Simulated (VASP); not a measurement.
Cd3O4: single point with PBE

Crystal: Cd3O4.

```
Cd O
1.0
     5.93279   -1.67705   -0.20428
     5.93279    1.67705   -0.20428
    -2.56418    0.00000    5.12276
Cd O
3 4
Cartesian
  6.5780 0.0000 3.3088
  2.7234 0.0000 1.4054
  0.0000 0.0000 0.0000
  0.4282 0.0000 2.1009
  8.8731 0.0000 2.6133
  5.0489 0.0000 4.9113
  4.2525 0.0000 -0.1970
```

```json
{
  "Program": "VASP 6.6.1",
  "Task": "single point",
  "Functional": "PBE",
  "Potentials or basis": "VASP PAW PBE potentials, release 64 (Cd, O)",
  "Cutoff": "520 eV",
  "k mesh": "6 × 6 × 4",
  "Occupations": "gaussian, width 0.1 eV",
  "Spin": "no spin polarisation"
}
```

* Pressure: 1.4 GPa
* Largest force: 0.033 eV/Å
* Band gap on the k mesh: zero (bands 30 and 31 overlap by 0.29 eV)

Forces in eV/Å, atoms in the order of the input:
```
Cd  -0.016  0.000  0.025
Cd   0.016  0.000 -0.025
Cd   0.000  0.000  0.000
O   -0.029  0.000  0.014
O    0.029  0.000 -0.014
O   -0.022  0.000  0.017
O    0.022  0.000 -0.017
```

Stress tensor (GPa, compression positive):
```
1.02 0.00 0.08
0.00 1.44 0.00
0.08 0.00 1.80
```

Levels at points of the mesh, in eV from the Fermi level:
| k point | band 28 | band 29 | band 30 | band 31 | band 32 | band 33 |
| --- | --- | --- | --- | --- | --- | --- |
| (0.00, 0.00, 0.00) | -0.53 | -0.38 | 0.07 | 0.21 | 1.49 | 5.95 |
| (0.50, 0.00, 0.00) | -0.79 | -0.68 | -0.33 | 0.11 | 6.39 | 6.49 |
| (0.50, 0.50, 0.00) | -0.03 | 0.02 | 0.03 | 0.24 | 3.84 | 4.41 |
| (0.00, 0.00, 0.50) | -0.82 | -0.23 | -0.12 | 0.14 | 4.33 | 4.74 |
| (0.50, 0.00, 0.50) | -0.61 | -0.41 | -0.20 | 0.23 | 6.15 | 6.19 |
| (0.50, 0.50, 0.50) | -0.70 | -0.30 | -0.11 | 0.00 | 4.31 | 4.44 |

It took 3.2 min on 1 thread of Intel(R) Xeon(R) 6975P-C (Granite Rapids), on a shared host, peak memory 0.39 GiB.

Caveat: semilocal functionals underestimate gaps, and a narrow one can read as zero.
